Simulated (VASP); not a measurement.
# NaCl (R3m) in VASP: single point with PBEsol

Aim: the single point of NaCl with PBEsol.

All numbers are computed with VASP 6.6.1; they aren't measurements. Logs are shortened: lines on timing, memory, paths and dates and some standing lists are left out, and cuts for length are marked.

## (1) The cell of the first run

It takes space group R3m (No. 160, trigonal). Conventional cell: a = 4.063 Å, b = 4.063 Å, c = 9.363 Å, α = 90.00°, β = 90.00°, γ = 120.00°. Na (site symmetry 3m) has 6 Cl at 2.72 to 2.93 Å within 3.6 Å. Cl (site symmetry 3m) has 6 Na at 2.72 to 2.93 Å within 3.6 Å.

## (2) Single point, PBEsol (strained and its atoms moved)

Contents of INCAR:

```
SYSTEM = NaCl
ALGO = Normal
EDIFF = 1E-6
ENCUT = 500
GGA = PS
GGA_COMPAT = .False.
ISIF = 2
ISMEAR = 0
LASPH = .True.
LCHARG = .False.
LREAL = .False.
LWAVE = .False.
NBANDS = 14
NELM = 120
PREC = Accurate
SIGMA = 0.02
```

Contents of KPOINTS:

```
k-points
0
Gamma
  8 8 8
  0 0 0
```

Contents of POSCAR:

```
NaCl
1.0
    0.0000000000      2.8727820575      2.8727820575
    2.7595120575      0.1132700000      2.7595120575
    2.8727820575      2.8727820575      0.0000000000
Na Cl
1 1
Direct
   -0.0101942309      0.0305826928     -0.0101942309
    0.5101942309      0.4694173072      0.5101942309
```

Potentials or basis: VASP PAW PBE potentials, release 64 (Na_pv, Cl).

The run is started by

```
$ cat potpaw_PBE.64/Na_pv/POTCAR potpaw_PBE.64/Cl/POTCAR > POTCAR
$ mpirun -np 1 vasp_std > vasp.out
```

OUTCAR:

```text
SYSTEM = NaCl
   EDIFF = 1E-6
   ENCUT = 500
   GGA = PS
   ISIF = 2
   ISMEAR = 0
   LASPH = .True.
   LREAL = .False.
   NELM = 120
   PREC = Accurate

 ion  position               nearest neighbor table
   1  0.990  0.031  0.990-   2 2.72   2 2.72   2 2.72
   2  0.510  0.469  0.510-   1 2.72   1 2.72   1 2.72

  LATTYP: Found a trigonal (rhomboedric) cell.
 ALAT       =     3.9041828446
 COS(alpha) =     0.4585665767

  Lattice vectors:

 A1 = (  -0.1132700000,  -2.7595120575,   2.7595120575)
 A2 = (   2.7595120575,  -2.7595120575,  -0.1132700000)
 A3 = (   2.7595120575,   0.1132700000,   2.7595120575)

Analysis of symmetry for initial positions (statically):
=====================================================================
 Subroutine PRICEL returns:
 Original cell was already a primitive cell.

 Routine SETGRP: Setting up the symmetry group for a
 trigonal (rhombohedral) supercell.

 Subroutine GETGRP returns: Found  6 space group operations
 (whereof  6 operations were pure point group operations)
 out of a pool of 12 trial point group operations.

The static configuration has the point symmetry C_3v.

Analysis of symmetry for dynamics (positions and initial velocities):
=====================================================================
 Subroutine PRICEL returns:
 Original cell was already a primitive cell.

 Routine SETGRP: Setting up the symmetry group for a
 trigonal (rhombohedral) supercell.

 Subroutine GETGRP returns: Found  6 space group operations
 (whereof  6 operations were pure point group operations)
 out of a pool of 12 trial point group operations.

The dynamic configuration has the point symmetry C_3v.

 Subroutine INISYM returns: Found  6 space group operations
 (whereof  6 operations are pure point group operations),
 and found     1 'primitive' translations

----------------------------------------------------------------------------------------

                                     Primitive cell

  volume of cell :      44.6130

  direct lattice vectors                    reciprocal lattice vectors
     0.000000000  2.872782057  2.872782057    -0.177694231  0.177694231  0.170400396
     2.759512057  0.113270000  2.759512057     0.184988066 -0.184988066  0.184988066
     2.872782057  2.872782057  0.000000000     0.170400396  0.177694231 -0.177694231

  length of vectors
     4.062727347  3.904182845  4.062727347     0.303622751  0.320408729  0.303622751

  position of ions in fractional coordinates (direct lattice)
     0.989805769  0.030582693  0.989805769
     0.510194231  0.469417307  0.510194231

  ion indices of the primitive-cell ions
   primitive index   ion index
                 1           1
                 2           2

----------------------------------------------------------------------------------------

 KPOINTS: k-points

Automatic generation of k-mesh.
 Grid dimensions read from file:
 generate k-points for:    8    8    8

 Generating k-lattice:

  Cartesian coordinates                     Fractional coordinates (reciprocal lattice)
    -0.022211779  0.022211779  0.021300050     0.125000000  0.000000000  0.000000000
     0.023123508 -0.023123508  0.023123508     0.000000000  0.125000000  0.000000000
     0.021300050  0.022211779 -0.022211779     0.000000000  0.000000000  0.125000000

  Length of vectors
     0.037952844  0.040051091  0.037952844

  Shift w.r.t. Gamma in fractional coordinates (k-lattice)
     0.000000000  0.000000000  0.000000000

 Subroutine IBZKPT returns following result:
 ===========================================

 Found     65 irreducible k-points:

 Following reciprocal coordinates:
            Coordinates               Weight
  0.000000  0.000000  0.000000      1.000000
  0.125000  0.000000  0.000000      6.000000
  0.250000  0.000000  0.000000      6.000000
  0.375000  0.000000  0.000000      6.000000
  0.500000  0.000000  0.000000      3.000000
  0.000000  0.125000  0.000000      2.000000
[... 16 lines left out ...]
  0.125000  0.375000  0.000000      6.000000
  0.250000  0.375000  0.000000      6.000000
 [... further k-points ...]
   k-points           NKPTS =     65   k-points in BZ     NKDIM =     65   number of bands    NBANDS=     14
   number of dos      NEDOS =    301   number of ions     NIONS =      2
   total plane-waves  NPLWV =  25200
   dimension x,y,z NGX =    30 NGY =   28 NGZ =   30
   dimension x,y,z NGXF=    60 NGYF=   56 NGZF=   60
   ions per type =               1   1
   NGX,Y,Z   is equivalent  to a cutoff of  12.28, 11.92, 12.28 a.u.
   NGXF,Y,Z  is equivalent  to a cutoff of  24.55, 23.85, 24.55 a.u.
 SYSTEM =  NaCl
   PREC   = accura    normal or accurate (medium, high low for compatibility)
   ISTART =      0    job   : 0-new  1-cont  2-samecut
   ICHARG =      2    charge: 1-file 2-atom 10-const
   ISPIN  =      1    spin polarized calculation?
   LNONCOLLINEAR =      F non collinear calculations
   LSORBIT =      F    spin-orbit coupling
   LASPH  =      T    aspherical Exc in radial PAW
   ENCUT  =  500.0 eV  36.75 Ry    6.06 a.u.   7.41  7.12  7.41*2*pi/ulx,y,z
   NELM   =    120;   NELMIN=  2; NELMDL= -5     # of ELM steps
   EDIFF  = 0.1E-05   stopping-criterion for ELM
   LREAL  =      F    real-space projection
   EDIFFG = 0.1E-04   stopping-criterion for IOM
   NSW    =      0    number of steps for IOM
   IBRION =     -1    ionic relax: 0-MD 1-quasi-New 2-CG
   NFREE  =      0    steps in history (QN), initial steepest desc. (CG)
   ISIF   =      2    stress and relaxation
   ISYM   =      2    0-nonsym 1-usesym 2-fastsym
   POTIM  = 0.5000    time-step for ionic-motion
   TEBEG  =    0.0;   TEEND  =   0.0 temperature during run
   PSTRESS=    0.0 pullay stress
   NELECT =      14.0000    total number of electrons
   NUPDOWN=      -1.0000    fix difference up-down
   EMIN   =  10.00;   EMAX   =-10.00  energy-range for DOS
   EFERMI =   0.00;   METHOD = LEGACY
   ISMEAR =     0;   SIGMA  =   0.02  broadening in eV -4-tet -1-fermi 0-gaus
   EFERMI_NEDOS =   21; number of points for ismear=-14 and -15
   IALGO  =     38    algorithm
   IMIX   =      4    mixing-type and parameters
     AMIX     =   0.40;   BMIX     =  1.00
     AMIX_MAG =   1.60;   BMIX_MAG =  1.00
  volume/ion in A,a.u.               =      22.31       150.53
  Fermi-wavevector in a.u.,A,eV,Ry     =   1.112492  2.102305 16.839098  1.237639
  Thomas-Fermi vector in A             =   2.249067
   LORBIT       =      0    0 simple, 1 ext, 2 COOP (PROOUT), +10 PAW based schemes
   GGA     = PS    functional components
   LHFCALC =     F    Hartree Fock is set to
   AEXX    =    0.0000 exact exchange contribution
   IVDW    =     0    specifies the selected vdW correction
   LEPSILON=     F    determine dielectric tensor
   LRPA    =     F    only Hartree local field effects (RPA)
 non-spin polarized calculation
 Gauss-broadening in eV      SIGMA  =   0.02
  energy-cutoff  :      500.00
  volume of cell :       44.61
 maximum number of plane-waves:      1151
 NGX is ok and might be reduce to    30

 number of electron      14.0000004 magnetization

 Free energy of the ion-electron system (eV)
  ---------------------------------------------------
  ext. energy  EPLUGINS =         0.00000000
  ---------------------------------------------------
  free energy    TOTEN  =        -6.96753163 eV

  energy without entropy =       -6.96753163  energy(sigma->0) =       -6.96753163

 E-fermi :  -0.4837     XC(G=0):  -8.3515

 val. band max:       -0.6028602672   @ k =   0.0000   0.0000   0.0000
 cond. band min:       4.1846786442   @ k =   0.0000   0.0000   0.0000
 fundamental gap:      4.7875389114
 Fermi energy:        -0.4836770624

 k-point     1 :       0.0000    0.0000    0.0000
  band No.  band energies     occupation
      1     -21.4022      2.00000
      2     -21.3923      2.00000
      3     -21.3923      2.00000
      4     -13.4073      2.00000
      5      -0.8263      2.00000
      6      -0.8263      2.00000
      7      -0.6029      2.00000
      8       4.1847      0.00000
      9       9.9755      0.00000
     10       9.9755      0.00000
     11      10.9333      0.00000
     12      12.5547      0.00000
     13      12.5547      0.00000
     14      13.8131      0.00000

 k-point     2 :       0.1250    0.0000    0.0000
  band No.  band energies     occupation
      1     -21.4037      2.00000
      2     -21.3959      2.00000
      3     -21.3925      2.00000
      4     -13.3602      2.00000
      5      -1.1832      2.00000
      6      -0.8594      2.00000
      7      -0.6647      2.00000
      8       4.6822      0.00000
      9       9.5422      0.00000
     10      10.1632      0.00000
     11      11.0190      0.00000
     12      12.2250      0.00000
     13      12.3817      0.00000
     14      14.7782      0.00000

 k-point     3 :       0.2500    0.0000    0.0000
  band No.  band energies     occupation
      1     -21.4112      2.00000
      2     -21.4005      2.00000
      3     -21.3930      2.00000
      4     -13.2433      2.00000
      5      -1.9185      2.00000
      6      -0.9372      2.00000
      7      -0.7662      2.00000
      8       5.6595      0.00000
      9       9.0219      0.00000
     10      10.3371      0.00000
     11      10.9978      0.00000
     12      12.2401      0.00000
     13      12.7825      0.00000
     14      14.7758      0.00000

 k-point     4 :       0.3750    0.0000    0.0000
  band No.  band energies     occupation
      1     -21.4216      2.00000
      2     -21.4022      2.00000
      3     -21.3934      2.00000
      4     -13.1214      2.00000
      5      -2.5276      2.00000
      6      -1.0119      2.00000
      7      -0.8583      2.00000
      8       6.2637      0.00000
      9       9.2121      0.00000
     10      10.1164      0.00000
     11      10.7299      0.00000
     12      13.4159      0.00000
     13      14.0798      0.00000
     14      14.3839      0.00000

 k-point     5 :       0.5000    0.0000    0.0000
  band No.  band energies     occupation
      1     -21.4260      2.00000
      2     -21.4027      2.00000
      3     -21.3936      2.00000
      4     -13.0694      2.00000
      5      -2.7566      2.00000
      6      -1.0421      2.00000
      7      -0.8950      2.00000
      8       6.3742      0.00000
      9       9.5395      0.00000
     10       9.9876      0.00000
     11      10.6412      0.00000
[... 276 lines left out ...]
 k-point    22 :       0.0000    0.3750    0.0000
  band No.  band energies     occupation
      1     -21.4307      2.00000
      2     -21.3951      2.00000
      3     -21.3951      2.00000
      4     -13.0690      2.00000
      5      -2.4347      2.00000
      6      -1.1117      2.00000
      7      -1.1117      2.00000
      8       6.1839      0.00000
      9       9.7173      0.00000
     10       9.9522      0.00000
     11       9.9522      0.00000
     12      13.7776      0.00000
     13      13.7776      0.00000
     14      13.9825      0.00000

 k-point    23 :       0.1250    0.3750    0.0000
  band No.  band energies     occupation
      1     -21.4263      2.00000
      2     -21.3965      2.00000
      3     -21.3957      2.00000
      4     -13.0957      2.00000
      5      -2.2405      2.00000
      6      -1.1786      2.00000
      7      -1.1509      2.00000
      8       6.4303      0.00000
      9       9.0999      0.00000
     10       9.5667      0.00000
     11      10.4320      0.00000
     12      12.7645      0.00000
     13      14.1113      0.00000
     14      15.1041      0.00000

 k-point    24 :       0.2500    0.3750    0.0000
  band No.  band energies     occupation
      1     -21.4216      2.00000
      2     -21.3987      2.00000
      3     -21.3986      2.00000
      4     -13.0902      2.00000
      5      -2.1861      2.00000
      6      -1.2973      2.00000
      7      -1.1814      2.00000
      8       6.7809      0.00000
      9       8.0601      0.00000
     10       9.3656      0.00000
     11      11.4631      0.00000
     12      12.7226      0.00000
     13      14.2996      0.00000
     14      17.2271      0.00000

 [... further k-points ...]
[... 5 lines left out ...]
  --------------------------------------------------------------------------------------
  -------------------------------------------------------------------------------------
  Total       -0.0135330     -0.0135330     -0.0135330     -0.0874757     -0.0874757      0.0874757
  in kB       -0.4860067     -0.4860067     -0.4860067     -3.1414952     -3.1414952      3.1414952
  external PRESSURE =      -0.4860067 kB  Pullay stress =       0.0000000 kB

 VOLUME and BASIS-vectors are now :
 -----------------------------------------------------------------------------
  energy-cutoff  :      500.00
  volume of cell :       44.61
      direct lattice vectors                 reciprocal lattice vectors
     0.000000000  2.872782057  2.872782057    -0.177694231  0.177694231  0.170400396
     2.759512057  0.113270000  2.759512057     0.184988066 -0.184988066  0.184988066
     2.872782057  2.872782057  0.000000000     0.170400396  0.177694231 -0.177694231

 POSITION                                       TOTAL-FORCE (eV/Angst)
 -----------------------------------------------------------------------------------
      2.92789      5.69046      2.92789        -0.135668      0.135668     -0.135668
      2.76104      2.98452      2.76104         0.135668     -0.135668      0.135668
 -----------------------------------------------------------------------------------
    total drift:                               -0.000380      0.000402     -0.000380

  FREE ENERGIE OF THE ION-ELECTRON SYSTEM (eV)
  ---------------------------------------------------
  free  energy   TOTEN  =        -6.9675316316 eV

  energy  without entropy=       -6.9675316316  energy(sigma->0) =       -6.96753163
```

Wall time 28 s (1 thread of Intel Xeon Platinum 8375C at 2.90GHz (Ice Lake), shared host); peak memory 0.17 GiB.

What came out:

```
Free energy            : -6.9675 eV
Pressure               : 0.0 GPa
Largest force          : 0.235 eV/Å
Band gap on the k mesh : 4.79 eV
```

Forces in eV/Å, atoms in the order of the input:
```
Na  -0.136  0.136 -0.136
Cl   0.136 -0.136  0.136
```

Caveat: the cell differs from its parent crystal (strained and its atoms moved); the PAW data sets were made with another functional, which shifts forces and pressure a little. A k mesh can miss the band edges.
